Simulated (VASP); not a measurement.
# Si6As (P-6m2) in VASP: notebook

Runs on Si6As. Level: PBE. Tasks: single point.

Everything below comes from runs of VASP 6.6.1. Logs are shortened: lines on timing, memory, paths and dates and some standing lists are left out, and cuts for length are marked.

### 1 The cell of the first run

The structure is hexagonal, space group P-6m2 (No. 187). The conventional cell has a = 4.925 Å, b = 4.925 Å, c = 7.055 Å, α = 90.00°, β = 90.00°, γ = 120.00°. Within 3.2 Å of Si (site symmetry m) lie 5 Si at 2.45 to 2.59 Å and 1 As at 2.65 Å. As (site symmetry -6m2) has 6 Si at 2.65 Å within 3.5 Å.

The cell was generated, and may not be a known phase.

### 2 Single point, PBE

Contents of INCAR:

```
SYSTEM = Si6As
  PREC = Accurate
  ENCUT = 500
  EDIFF = 1E-6
  ISMEAR = 0
  SIGMA = 0.2
  LREAL = .False.
  LASPH = .True.
  NELM = 120
  ALGO = Normal
  ISIF = 2
  LWAVE = .False.
  LCHARG = .False.
  GGA = PE
  NBANDS = 24
  GGA_COMPAT = .False.
```

Contents of KPOINTS:

```
Automatic mesh
0
Gamma
  4 4 3
  0 0 0
```

Contents of POSCAR:

```
Si6As
1.0
    4.9249215836      0.0000000031      0.0000000000
   -2.4624607945      4.2651072015      0.0000000000
    0.0000000000      0.0000000000      7.0548726669
Si As
6 1
Direct
    0.8343823049      0.1656176951      0.8166095219
    0.8343823049      0.6687646098      0.8166095219
    0.3312353902      0.1656176951      0.8166095219
    0.8343823049      0.1656176951      0.1833904781
    0.8343823049      0.6687646098      0.1833904781
    0.3312353902      0.1656176951      0.1833904781
    0.6666666667      0.3333333333      0.5000000000
```

Potentials or basis: VASP PAW PBE potentials, release 64 (Si, As).

Run with:

```sh
cat potpaw_PBE.64/Si/POTCAR potpaw_PBE.64/As/POTCAR > POTCAR
mpirun -np 1 vasp_std > vasp.out
```

OUTCAR:

```text
SYSTEM = Si6As
   PREC = Accurate
   ENCUT = 500
   EDIFF = 1E-6
   ISMEAR = 0
   LREAL = .False.
   LASPH = .True.
   NELM = 120
   ISIF = 2
   GGA = PE

 ion  position               nearest neighbor table
   1  0.834  0.166  0.817-   3 2.45   2 2.45   3 2.48   2 2.48   4 2.59   7 2.65
   2  0.834  0.669  0.817-   3 2.45   1 2.45   3 2.48   1 2.48   5 2.59   7 2.65
   3  0.331  0.166  0.817-   2 2.45   1 2.45   2 2.48   1 2.48   6 2.59   7 2.65
   4  0.834  0.166  0.183-   6 2.45   5 2.45   6 2.48   5 2.48   1 2.59   7 2.65
   5  0.834  0.669  0.183-   6 2.45   4 2.45   6 2.48   4 2.48   2 2.59   7 2.65
   6  0.331  0.166  0.183-   5 2.45   4 2.45   5 2.48   4 2.48   3 2.59   7 2.65
   7  0.667  0.333  0.500-   1 2.65   4 2.65   3 2.65   6 2.65   5 2.65   2 2.65

  LATTYP: Found a hexagonal cell.
 ALAT       =     4.9249215836
 C/A-ratio  =     1.4324842634

  Lattice vectors:

 A1 = (   4.9249215836,   0.0000000031,   0.0000000000)
 A2 = (  -2.4624607945,   4.2651072015,   0.0000000000)
 A3 = (   0.0000000000,   0.0000000000,   7.0548726669)

Analysis of symmetry for initial positions (statically):
=====================================================================
 Subroutine PRICEL returns:
 Original cell was already a primitive cell.

 Routine SETGRP: Setting up the symmetry group for a
 hexagonal supercell.

 Subroutine GETGRP returns: Found 12 space group operations
 (whereof 12 operations were pure point group operations)
 out of a pool of 24 trial point group operations.

The static configuration has the point symmetry D_3h.

Analysis of symmetry for dynamics (positions and initial velocities):
=====================================================================
 Subroutine PRICEL returns:
 Original cell was already a primitive cell.

 Routine SETGRP: Setting up the symmetry group for a
 hexagonal supercell.

 Subroutine GETGRP returns: Found 12 space group operations
 (whereof 12 operations were pure point group operations)
 out of a pool of 24 trial point group operations.

The dynamic configuration has the point symmetry D_3h.

 Subroutine INISYM returns: Found 12 space group operations
 (whereof 12 operations are pure point group operations),
 and found     1 'primitive' translations

----------------------------------------------------------------------------------------

                                     Primitive cell

  volume of cell :     148.1898

  direct lattice vectors                    reciprocal lattice vectors
     4.924921584  0.000000003  0.000000000     0.203048918  0.117230348  0.000000000
    -2.462460795  4.265107202  0.000000000    -0.000000000  0.234460695  0.000000000
     0.000000000  0.000000000  7.054872667     0.000000000  0.000000000  0.141746003

  length of vectors
     4.924921584  4.924921584  7.054872667     0.234460695  0.234460695  0.141746003

  position of ions in fractional coordinates (direct lattice)
     0.834382305  0.165617695  0.816609522
     0.834382305  0.668764610  0.816609522
     0.331235390  0.165617695  0.816609522
     0.834382305  0.165617695  0.183390478
     0.834382305  0.668764610  0.183390478
     0.331235390  0.165617695  0.183390478
     0.666666667  0.333333333  0.500000000

  ion indices of the primitive-cell ions
   primitive index   ion index
                 1           1
                 2           2
                 3           3
                 4           4
                 5           5
                 6           6
                 7           7

----------------------------------------------------------------------------------------

 KPOINTS: Automatic mesh

Automatic generation of k-mesh.
 Grid dimensions read from file:
 generate k-points for:    4    4    3

 Generating k-lattice:

  Cartesian coordinates                     Fractional coordinates (reciprocal lattice)
     0.050762230  0.029307587  0.000000000     0.250000000 -0.000000000  0.000000000
    -0.000000000  0.058615174  0.000000000     0.000000000  0.250000000  0.000000000
     0.000000000  0.000000000  0.047248668     0.000000000  0.000000000  0.333333333

  Length of vectors
     0.058615174  0.058615174  0.047248668

  Shift w.r.t. Gamma in fractional coordinates (k-lattice)
     0.000000000  0.000000000  0.000000000

 Subroutine IBZKPT returns following result:
 ===========================================

 Found      8 irreducible k-points:

 Following reciprocal coordinates:
            Coordinates               Weight
  0.000000  0.000000  0.000000      1.000000
  0.250000 -0.000000  0.000000      6.000000
  0.500000 -0.000000  0.000000      3.000000
  0.250000  0.250000  0.000000      6.000000
  0.000000  0.000000  0.333333      2.000000
  0.250000 -0.000000  0.333333     12.000000
  0.500000 -0.000000  0.333333      6.000000
  0.250000  0.250000  0.333333     12.000000
   k-points           NKPTS =      8   k-points in BZ     NKDIM =      8   number of bands    NBANDS=     24
   number of dos      NEDOS =    301   number of ions     NIONS =      7
   total plane-waves  NPLWV =  69984
   dimension x,y,z NGX =    36 NGY =   36 NGZ =   54
   dimension x,y,z NGXF=    72 NGYF=   72 NGZF=  108
   ions per type =               6   1
   NGX,Y,Z   is equivalent  to a cutoff of  12.15, 12.15, 12.72 a.u.
   NGXF,Y,Z  is equivalent  to a cutoff of  24.30, 24.30, 25.45 a.u.
 SYSTEM =  Si6As
   PREC   = accura    normal or accurate (medium, high low for compatibility)
   ISTART =      0    job   : 0-new  1-cont  2-samecut
   ICHARG =      2    charge: 1-file 2-atom 10-const
   ISPIN  =      1    spin polarized calculation?
   LNONCOLLINEAR =      F non collinear calculations
   LSORBIT =      F    spin-orbit coupling
   LASPH  =      T    aspherical Exc in radial PAW
   ENCUT  =  500.0 eV  36.75 Ry    6.06 a.u.   8.98  8.98 12.86*2*pi/ulx,y,z
   NELM   =    120;   NELMIN=  2; NELMDL= -5     # of ELM steps
   EDIFF  = 0.1E-05   stopping-criterion for ELM
   LREAL  =      F    real-space projection
   EDIFFG = 0.1E-04   stopping-criterion for IOM
   NSW    =      0    number of steps for IOM
   IBRION =     -1    ionic relax: 0-MD 1-quasi-New 2-CG
   NFREE  =      0    steps in history (QN), initial steepest desc. (CG)
   ISIF   =      2    stress and relaxation
   ISYM   =      2    0-nonsym 1-usesym 2-fastsym
   POTIM  = 0.5000    time-step for ionic-motion
   TEBEG  =    0.0;   TEEND  =   0.0 temperature during run
   PSTRESS=    0.0 pullay stress
   NELECT =      29.0000    total number of electrons
   NUPDOWN=      -1.0000    fix difference up-down
   EMIN   =  10.00;   EMAX   =-10.00  energy-range for DOS
   EFERMI =   0.00;   METHOD = LEGACY
   ISMEAR =     0;   SIGMA  =   0.20  broadening in eV -4-tet -1-fermi 0-gaus
   EFERMI_NEDOS =   21; number of points for ismear=-14 and -15
   IALGO  =     38    algorithm
   IMIX   =      4    mixing-type and parameters
     AMIX     =   0.40;   BMIX     =  1.00
     AMIX_MAG =   1.60;   BMIX_MAG =  1.00
  volume/ion in A,a.u.               =      21.17       142.86
  Fermi-wavevector in a.u.,A,eV,Ry     =   0.950462  1.796112 12.291200  0.903378
  Thomas-Fermi vector in A             =   2.078841
   LORBIT       =      0    0 simple, 1 ext, 2 COOP (PROOUT), +10 PAW based schemes
   GGA     = PE    functional components
   LHFCALC =     F    Hartree Fock is set to
   AEXX    =    0.0000 exact exchange contribution
   IVDW    =     0    specifies the selected vdW correction
   LEPSILON=     F    determine dielectric tensor
   LRPA    =     F    only Hartree local field effects (RPA)
 non-spin polarized calculation
 Gauss-broadening in eV      SIGMA  =   0.20
  energy-cutoff  :      500.00
  volume of cell :      148.19
 maximum number of plane-waves:      3771
 NGX is ok and might be reduce to    36

 number of electron      29.0000001 magnetization

 Free energy of the ion-electron system (eV)
  ---------------------------------------------------
  ext. energy  EPLUGINS =         0.00000000
  ---------------------------------------------------
  free energy    TOTEN  =       -33.71039205 eV

  energy without entropy =      -33.64875503  energy(sigma->0) =      -33.67957354

 E-fermi :   5.3088     XC(G=0):  -9.1923

 val. band max:        5.2929633098   @ k =   0.2500   0.2500   0.0000
 cond. band min:       5.3427882860   @ k =   0.2500  -0.0000   0.0000
 fundamental gap:      0.0498249763
 Fermi energy:         5.3087809439

 k-point     1 :       0.0000    0.0000    0.0000
  band No.  band energies     occupation
      1      -7.8780      2.00000
      2      -5.4660      2.00000
      3      -5.0386      2.00000
      4      -0.9004      2.00000
      5      -0.3052      2.00000
      6      -0.3052      2.00000
[... 16 lines left out ...]
     23      10.6282      0.00000
     24      11.2623      0.00000

 k-point     2 :       0.2500   -0.0000    0.0000
  band No.  band energies     occupation
      1      -7.5669      2.00000
      2      -5.0871      2.00000
      3      -5.0535      2.00000
      4      -2.8025      2.00000
      5      -1.5965      2.00000
      6      -0.8742      2.00000
[... 16 lines left out ...]
     23      10.6336      0.00000
     24      10.6569      0.00000

 k-point     3 :       0.5000   -0.0000    0.0000
  band No.  band energies     occupation
      1      -7.1101      2.00000
      2      -5.2763      2.00000
      3      -4.4139      2.00000
      4      -3.6491      2.00000
      5      -2.8926      2.00000
      6      -1.2368      2.00000
[... 16 lines left out ...]
     23       9.5457      0.00000
     24       9.6921      0.00000
[... 82 lines left out ...]
 k-point     7 :       0.5000   -0.0000    0.3333
  band No.  band energies     occupation
      1      -6.8669      2.00000
      2      -5.8114      2.00000
      3      -4.7804      2.00000
      4      -3.3636      2.00000
      5      -1.8886      2.00000
      6      -1.0846      2.00000
[... 16 lines left out ...]
     23       9.7291      0.00000
     24       9.7463      0.00000

 k-point     8 :       0.2500    0.2500    0.3333
  band No.  band energies     occupation
      1      -6.8765      2.00000
      2      -5.8472      2.00000
      3      -4.6425      2.00000
      4      -3.3246      2.00000
      5      -1.7965      2.00000
      6      -1.6931      2.00000
[... 16 lines left out ...]
     23      10.7028      0.00000
     24      11.0189      0.00000

------------------------ aborting loop because EDIFF is reached ----------------------------------------

  FORCE on cell =-STRESS in cart. coord.  units (eV):
  Direction    XX          YY          ZZ          XY          YZ          ZX
  --------------------------------------------------------------------------------------
  -------------------------------------------------------------------------------------
  Total        0.0484959      0.0484959      0.1756503     -0.0000000     -0.0000000      0.0000000
  in kB        0.5243211      0.5243211      1.8990698     -0.0000000     -0.0000000      0.0000000
  external PRESSURE =       0.9825707 kB  Pullay stress =       0.0000000 kB

 VOLUME and BASIS-vectors are now :
 -----------------------------------------------------------------------------
  energy-cutoff  :      500.00
  volume of cell :      148.19
      direct lattice vectors                 reciprocal lattice vectors
     4.924921584  0.000000003  0.000000000     0.203048918  0.117230348  0.000000000
    -2.462460795  4.265107202  0.000000000    -0.000000000  0.234460695  0.000000000
     0.000000000  0.000000000  7.054872667     0.000000000  0.000000000  0.141746003

 POSITION                                       TOTAL-FORCE (eV/Angst)
 -----------------------------------------------------------------------------------
      3.70144      0.70638      5.76108         0.022147     -0.012787      0.033304
      2.46246      2.85235      5.76108        -0.000000      0.025573      0.033304
      1.22348      0.70638      5.76108        -0.022147     -0.012787      0.033304
      3.70144      0.70638      1.29380         0.022147     -0.012787     -0.033304
      2.46246      2.85235      1.29380        -0.000000      0.025573     -0.033304
      1.22348      0.70638      1.29380        -0.022147     -0.012787     -0.033304
      2.46246      1.42170      3.52744        -0.000000      0.000000     -0.000000
 -----------------------------------------------------------------------------------
    total drift:                               -0.000000      0.000000      0.000000

  FREE ENERGIE OF THE ION-ELECTRON SYSTEM (eV)
  ---------------------------------------------------
  free  energy   TOTEN  =       -33.7103920462 eV

  energy  without entropy=      -33.6487550250  energy(sigma->0) =      -33.67957354
```

It took 23 s on 1 thread of Intel Xeon (Emerald Rapids), shared host; peak memory 0.24 GiB.

What came out:

* Free energy: -33.7104 eV
* Pressure: 0.1 GPa
* Largest force: 0.042 eV/Å
* Band gap on the k mesh: zero (an odd number of electrons rules out a gap without spin polarisation)

Forces in eV/Å, atoms in the order of the input:
```
Si   0.022 -0.013  0.033
Si   0.000  0.026  0.033
Si  -0.022 -0.013  0.033
Si   0.022 -0.013 -0.033
Si   0.000  0.026 -0.033
Si  -0.022 -0.013 -0.033
As   0.000  0.000  0.000
```

Levels at points of the mesh, in eV from the Fermi level:
```csv
k point,band 12,band 13,band 14,band 15,band 16,band 17,band 18,band 19
"(0.00, 0.00, 0.00)",-2.72,-1.69,-1.69,-1.43,-1.43,-1.30,1.79,2.69
"(0.50, 0.00, 0.00)",-1.06,-0.86,0.31,0.85,1.35,1.74,1.77,2.31
```

Caveat: the k points lie up to 0.37 Å⁻¹ apart, too coarse for converged energies and pressures of a metal; an odd number of electrons without spin polarisation forces a metal; a magnetic or distorted state may lie lower.

### 3 Single point, PBE

This run uses another cell than the first one, of 25.68 Å³/atom.

Contents of INCAR:

```
SYSTEM = Si6As
PREC = Accurate ; ENCUT = 500
EDIFF = 1E-6 ; ISMEAR = 0
SIGMA = 0.2 ; LREAL = .False.
LASPH = .True. ; NELM = 120
ALGO = Normal ; ISIF = 2
LWAVE = .False. ; LCHARG = .False.
GGA = PE ; NBANDS = 24
GGA_COMPAT = .False.
```

Contents of KPOINTS:

```
Automatic mesh
0
Gamma
  3 3 3
  0 0 0
```

Contents of POSCAR:

```
Si6As
1.0
    6.4977447015      0.0000000000      0.0000000000
   -3.2488723508      5.6272119788      0.0000000000
    0.0000000000      0.0000000000      4.9172147981
Si As
6 1
Direct
    0.7913341196      0.2086658804      0.7417414535
    0.7913341196      0.5826682392      0.7417414535
    0.4173317608      0.2086658804      0.7417414535
    0.7913341196      0.2086658804      0.2582585465
    0.7913341196      0.5826682392      0.2582585465
    0.4173317608      0.2086658804      0.2582585465
    0.0000000000      0.0000000000      0.0000000000
```

Potentials or basis: VASP PAW PBE potentials, release 64 (Si, As).

Run with:

```sh
cat potpaw_PBE.64/Si/POTCAR potpaw_PBE.64/As/POTCAR > POTCAR
mpirun -np 1 vasp_std > vasp.out
```

Run time: 25 s. Hardware: 1 thread of Intel Xeon (Emerald Rapids), shared host; peak memory 0.26 GiB.

Results (log left out):

```yaml
Free_energy: -32.7323 eV
Pressure: 0.3 GPa
Largest_force: 0.004 eV/Å
Band_gap_on_the_k_mesh: zero (an odd number of electrons rules out a gap without spin polarisation)
```

Forces in eV/Å, atoms in the order of the input:
```
Si   0.001 -0.001 -0.004
Si   0.000  0.001 -0.004
Si  -0.001 -0.001 -0.004
Si   0.001 -0.001  0.004
Si   0.000  0.001  0.004
Si  -0.001 -0.001  0.004
As   0.000  0.000  0.000
```

Stress tensor (GPa, compression positive):
```
 0.48  0.00  0.00
 0.00  0.48  0.00
 0.00  0.00 -0.21
```

Levels at points of the mesh, in eV from the Fermi level:
```csv
k point,band 12,band 13,band 14,band 15,band 16,band 17
"(0.00, 0.00, 0.00)",-2.59,-2.59,-2.44,0.93,0.93,1.22
```

Caveat: the k points lie up to 0.43 Å⁻¹ apart, too coarse for converged energies and pressures of a metal; an odd number of electrons without spin polarisation forces a metal; a magnetic or distorted state may lie lower.

The gap in the log of VASP goes by the Fermi energy; the results here count the filled bands.